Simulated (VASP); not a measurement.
# GaSi7O16 (a cell with a defect) in VASP: single point with PBE

Aim: the single point of GaSi7O16 (a cell with a defect) with PBE.

All numbers are computed with VASP 6.6.1; they aren't measurements. Logs are shortened: lines on timing, memory, paths and dates and some standing lists are left out, and cuts for length are marked.

## 1. The cell of the first run

The cell holds a defect, 24 atoms: a = 8.726 Å, b = 8.726 Å, c = 7.186 Å, α = 65.69°, β = 65.69°, γ = 48.63°.

## 2. Single point, PBE

INCAR

```
SYSTEM = GaSi7O16
ALGO = Normal
EDIFF = 1E-6
ENCUT = 520
GGA = PE
GGA_COMPAT = .False.
ISIF = 2
ISMEAR = 0
LASPH = .True.
LCHARG = .True.
LELF = .True.
LREAL = .False.
LVHAR = .True.
LWAVE = .False.
NBANDS = 86
NELECT = 138.0
NELM = 120
PREC = Accurate
SIGMA = 0.01
```

KPOINTS

```
Automatic mesh
0
Gamma
  1 1 1
  0.25 0.25 0.25
```

POSCAR

```
GaSi7O16
1.0
    0.0000000000      5.0813926900      7.0944098900
    5.0813926900      0.0000000000      7.0944098900
    5.0813926900      5.0813926900      0.0000000000
Si Ga O
7 1 16
Direct
    0.2499860818      0.2518799477      0.4504401399
    0.7474228838      0.7510344634      0.9518382244
    0.0646360540      0.6851988564      0.1353042108
    0.5850362307      0.1665569490      0.6163903734
    0.4147298322      0.8339187743      0.3673671196
    0.9329502544      0.3171976284      0.8866703625
   -0.0003863555      0.0003999188      0.3025496736
    0.4992296663      0.5006196890      0.7954976497
    0.1058192610      0.2320591487      0.6767448194
    0.5573129547      0.7656306607      0.1420656359
    0.4656683344      0.3274960041      0.7629980421
    0.9590700052      0.8553043398      0.2735089527
    0.4346183642      0.2429008665      0.4700292603
    0.8853518031      0.7758013937      1.0186761665
    0.2026671688      0.8550796820      0.4072880792
    0.7264817746      0.3448937783      0.9110408565
    0.0435119229      0.1405852262      0.0847242696
    0.5394487764      0.6649735351      0.5504220789
    0.3514135484      0.0630251622      0.3445745374
    0.8945196055      0.5290503928      0.8824640944
    0.2669995234      0.6630716859      0.9752802373
    0.7937483918      0.1498567348      0.4605023624
    0.1076630040      0.4691976058      0.2982689116
    0.6535882751      0.9335135917      0.7517416284
```

Potentials or basis: VASP PAW PBE potentials, release 64 (Si, Ga_d, O).

Run with:

```bash
cat potpaw_PBE.64/Si/POTCAR potpaw_PBE.64/Ga_d/POTCAR potpaw_PBE.64/O/POTCAR > POTCAR
mpirun -np 1 vasp_std > vasp.out
```

OUTCAR:

```text
SYSTEM = GaSi7O16
   EDIFF = 1E-6
   ENCUT = 520
   GGA = PE
   ISIF = 2
   ISMEAR = 0
   LASPH = .True.
   LREAL = .False.
   NELECT = 138.0
   NELM = 120
   PREC = Accurate

 ion  position               nearest neighbor table
   1  0.250  0.252  0.450-  19 1.62   9 1.62  23 1.62  13 1.62   4 3.13   5 3.14
   2  0.747  0.751  0.952-  20 1.62  14 1.62  10 1.62  24 1.62   5 3.12   4 3.13   6 3.15
   3  0.065  0.685  0.135-  21 1.59  23 1.64  14 1.64  12 1.64   7 3.07
   4  0.585  0.167  0.616-  11 1.60  13 1.64  24 1.64  22 1.64   7 3.05   1 3.13   2 3.13
   5  0.415  0.834  0.367-  18 1.60  19 1.64  10 1.64  15 1.64   7 3.05   2 3.12   1 3.14
   6  0.933  0.317  0.887-  16 1.59   9 1.63  20 1.64  17 1.64   7 3.07   2 3.15
   7  1.000  0.000  0.303-  17 1.63  12 1.63  15 1.63  22 1.63   4 3.05   5 3.05   6 3.07   3 3.07

   8  0.499  0.501  0.795-  16 1.83  21 1.83  11 1.83  18 1.83
   9  0.106  0.232  0.677-   1 1.62   6 1.63
  10  0.557  0.766  0.142-   2 1.62   5 1.64
  11  0.466  0.327  0.763-   4 1.60   8 1.83
  12  0.959  0.855  0.274-   7 1.63   3 1.64
  13  0.435  0.243  0.470-   1 1.62   4 1.64
  14  0.885  0.776  0.019-   2 1.62   3 1.64
[... 8 lines left out ...]
  23  0.108  0.469  0.298-   1 1.62   3 1.64
  24  0.654  0.934  0.752-   2 1.62   4 1.64

  LATTYP: Found a body centered tetragonal cell.
 ALAT       =     7.1861744579
 C/A-ratio  =     1.9744608015

  Lattice vectors:

 A1 = (  -5.0813926900,   0.0000000000,   7.0944098900)
 A2 = (   5.0813926900,   0.0000000000,   7.0944098900)
 A3 = (   0.0000000000,   5.0813926900,  -7.0944098900)

Analysis of symmetry for initial positions (statically):
=====================================================================
 Subroutine PRICEL returns:
 Original cell was already a primitive cell.

 Routine SETGRP: Setting up the symmetry group for a
 body centered tetragonal supercell.

 Subroutine GETGRP returns: Found  1 space group operations
 (whereof  1 operations were pure point group operations)
 out of a pool of 16 trial point group operations.

The static configuration has the point symmetry C_1 .

Analysis of symmetry for dynamics (positions and initial velocities):
=====================================================================
 Subroutine PRICEL returns:
 Original cell was already a primitive cell.

 Routine SETGRP: Setting up the symmetry group for a
 body centered tetragonal supercell.

 Subroutine GETGRP returns: Found  1 space group operations
[... 131 lines left out ...]
   NFREE  =      0    steps in history (QN), initial steepest desc. (CG)
   ISIF   =      2    stress and relaxation
   ISYM   =      2    0-nonsym 1-usesym 2-fastsym
   POTIM  = 0.5000    time-step for ionic-motion
   TEBEG  =    0.0;   TEEND  =   0.0 temperature during run
   PSTRESS=    0.0 pullay stress
   NELECT =     138.0000    total number of electrons
   NUPDOWN=      -1.0000    fix difference up-down
   EMIN   =  10.00;   EMAX   =-10.00  energy-range for DOS
   EFERMI =   0.00;   METHOD = LEGACY
   ISMEAR =     0;   SIGMA  =   0.01  broadening in eV -4-tet -1-fermi 0-gaus
   EFERMI_NEDOS =   21; number of points for ismear=-14 and -15
   IALGO  =     38    algorithm
   IMIX   =      4    mixing-type and parameters
     AMIX     =   0.40;   BMIX     =  1.00
     AMIX_MAG =   1.60;   BMIX_MAG =  1.00
  volume/ion in A,a.u.               =      15.27       103.01
  Fermi-wavevector in a.u.,A,eV,Ry     =   1.182308  2.234238 19.018931  1.397852
  Thomas-Fermi vector in A             =   2.318565
   LORBIT       =      0    0 simple, 1 ext, 2 COOP (PROOUT), +10 PAW based schemes
   GGA     = PE    functional components
   LHFCALC =     F    Hartree Fock is set to
   AEXX    =    0.0000 exact exchange contribution
   IVDW    =     0    specifies the selected vdW correction
   LEPSILON=     F    determine dielectric tensor
   LRPA    =     F    only Hartree local field effects (RPA)
 non-spin polarized calculation
 Gauss-broadening in eV      SIGMA  =   0.01
  energy-cutoff  :      520.00
  volume of cell :      366.36
 maximum number of plane-waves:      9873
 NGX is ok and might be reduce to    70

 number of electron     138.0000007 magnetization

 Free energy of the ion-electron system (eV)
  ---------------------------------------------------
  ext. energy  EPLUGINS =         0.00000000
  ---------------------------------------------------
  free energy    TOTEN  =      -181.93860446 eV

  energy without entropy =     -181.93860446  energy(sigma->0) =     -181.93860446

 E-fermi :  -0.0949     XC(G=0):  -8.2811

 val. band max:       -0.1960681152   @ k =  -0.0000   0.2500   0.0000
 cond. band min:       5.3053904889   @ k =   0.2500  -0.0000   0.0000
 fundamental gap:      5.5014586041
 Fermi energy:        -0.0949044823

 k-point     1 :       0.2500    0.2500    0.2500
  band No.  band energies     occupation
      1     -19.5424      2.00000
      2     -19.0678      2.00000
      3     -18.9939      2.00000
      4     -18.7132      2.00000
      5     -18.5510      2.00000
      6     -18.4646      2.00000
[... 325 lines left out ...]
     80       9.1711      0.00000
     81       9.3048      0.00000
 [bands above 81 left out]

------------------------ aborting loop because EDIFF is reached ----------------------------------------

  FORCE on cell =-STRESS in cart. coord.  units (eV):
  Direction    XX          YY          ZZ          XY          YZ          ZX
  --------------------------------------------------------------------------------------
  -------------------------------------------------------------------------------------
  Total        8.7175329      8.7610200      8.3323426     -0.0166050      0.0224908      0.1910099
  in kB       38.1234668     38.3136445     36.4389547     -0.0726171      0.0983565      0.8353236
  external PRESSURE =      37.6253553 kB  Pullay stress =       0.0000000 kB

 VOLUME and BASIS-vectors are now :
 -----------------------------------------------------------------------------
  energy-cutoff  :      520.00
  volume of cell :      366.36
      direct lattice vectors                 reciprocal lattice vectors
     0.000000000  5.081392690  7.094409890    -0.098398221  0.098398221  0.070478025
     5.081392690  0.000000000  7.094409890     0.098398221 -0.098398221  0.070478025
     5.081392690  5.081392690  0.000000000     0.098398221  0.098398221 -0.070478025

 POSITION                                       TOTAL-FORCE (eV/Angst)
 -----------------------------------------------------------------------------------
      3.56876      3.55914      3.56044        -0.019529     -0.017307      0.006663
      8.65296      8.63461     10.63067        -0.011016      0.004510      0.008265
      4.16930      1.01597      5.31964         0.040340     -0.051086     -0.063547
      3.97846      6.10492      5.33211        -0.025175     -0.029873     -0.032971
      6.10421      3.97414      8.85843        -0.039815     -0.031415      0.024963
      6.11733      9.24621      8.86906        -0.031794      0.031555      0.064426
[... 16 lines left out ...]
      3.89980      2.06270      4.09249         0.001378      0.010467      0.023414
      8.56344      7.14103     11.25955         0.018864     -0.007441      0.020863
 -----------------------------------------------------------------------------------
    total drift:                               -0.002111     -0.000375     -0.000358

  FREE ENERGIE OF THE ION-ELECTRON SYSTEM (eV)
  ---------------------------------------------------
  free  energy   TOTEN  =      -181.9386044624 eV

  energy  without entropy=     -181.9386044624  energy(sigma->0) =     -181.93860446
```

OSZICAR:

```text
N       E                     dE             d eps       ncg     rms          rms(c)
DAV:   1     0.141872305263E+04    0.14187E+04   -0.65027E+04   688   0.162E+03
DAV:   2    -0.196199438362E+02   -0.14383E+04   -0.13758E+04   896   0.418E+02
DAV:   3    -0.201528706917E+03   -0.18191E+03   -0.18036E+03   782   0.168E+02
DAV:   4    -0.209143481462E+03   -0.76148E+01   -0.75762E+01   920   0.378E+01
DAV:   5    -0.209343504809E+03   -0.20002E+00   -0.19943E+00   848   0.563E+00    0.398E+01
DAV:   6    -0.181644565335E+03    0.27699E+02   -0.11526E+02  1016   0.502E+01    0.174E+01
DAV:   7    -0.181942287768E+03   -0.29772E+00   -0.59084E+00   864   0.777E+00    0.752E+00
DAV:   8    -0.181912630484E+03    0.29657E-01   -0.48249E-01  1016   0.330E+00    0.230E+00
DAV:   9    -0.181928475982E+03   -0.15845E-01   -0.11797E-01   944   0.179E+00    0.489E-01
DAV:  10    -0.181936629894E+03   -0.81539E-02   -0.18907E-02   936   0.590E-01    0.350E-01
DAV:  11    -0.181938358607E+03   -0.17287E-02   -0.55331E-03  1000   0.366E-01    0.982E-02
DAV:  12    -0.181938531554E+03   -0.17295E-03   -0.93458E-04   864   0.147E-01    0.329E-02
DAV:  13    -0.181938593442E+03   -0.61889E-04   -0.34625E-04   880   0.787E-02    0.199E-02
DAV:  14    -0.181938602384E+03   -0.89423E-05   -0.64541E-05   984   0.410E-02    0.944E-03
DAV:  15    -0.181938604221E+03   -0.18365E-05   -0.86341E-06   784   0.180E-02    0.496E-03
DAV:  16    -0.181938604462E+03   -0.24142E-06   -0.28018E-06   720   0.760E-03
   1 F= -.18193860E+03 E0= -.18193860E+03  d E =-.523996E-47
```

stdout:

```text
POSCAR found type information on POSCAR SiGaO
 POSCAR found :  3 types and      24 ions
 scaLAPACK will be used
 -----------------------------------------------------------------------------
|                                                                             |
|                                                                             |
|     You have a (more or less) 'large supercell' and for larger cells it     |
|     might be more efficient to use real-space projection operators.         |
|     Therefore, try LREAL= Auto in the INCAR file.                           |
|     Mind: For very accurate calculation, you might also keep the            |
|     reciprocal projection scheme (i.e. LREAL=.FALSE.).                      |
|                                                                             |
 -----------------------------------------------------------------------------

 LDA part: xc-table for (Slater+PW92), standard interpolation
 POSCAR, INCAR and KPOINTS ok, starting setup
 FFT: planning ... GRIDC
 FFT: planning ... GRID_SOFT
 FFT: planning ... GRID
 WAVECAR not read
 entering main loop
 the old and the new charge density differ
 old charge density:   137.00000 new  138.00000
    0.398E+01
```

It took 5.7 min on 1 thread of Intel Xeon 8481C, shared host; peak memory 0.64 GiB.

What came out:

- Free energy: -181.9386 eV
- Largest force: 0.091 eV/Å

Forces on the atoms (eV/Å):
```
Si  -0.020 -0.017  0.007
Si  -0.011  0.005  0.008
Si   0.040 -0.051 -0.064
Si  -0.025 -0.030 -0.033
Si  -0.040 -0.031  0.025
Si  -0.032  0.032  0.064
Si   0.007 -0.001 -0.010
Ga   0.014 -0.001  0.002
O    0.023  0.006  0.001
O    0.031  0.012 -0.005
O    0.047  0.005  0.000
O   -0.009  0.001  0.013
O   -0.007  0.008 -0.007
O   -0.005  0.010 -0.003
O    0.000  0.008  0.002
O    0.013 -0.017 -0.053
O    0.019  0.002 -0.015
O    0.006  0.057 -0.008
O    0.003 -0.007 -0.013
O   -0.012 -0.003 -0.002
O   -0.048  0.008  0.043
O   -0.017  0.001  0.003
O    0.001  0.010  0.023
O    0.019 -0.007  0.021
```

Caveat: the cell carries a net charge on a neutralising background, which shifts energy and pressure; the cell is charged against a uniform background, so pressure and absolute levels hang on convention.
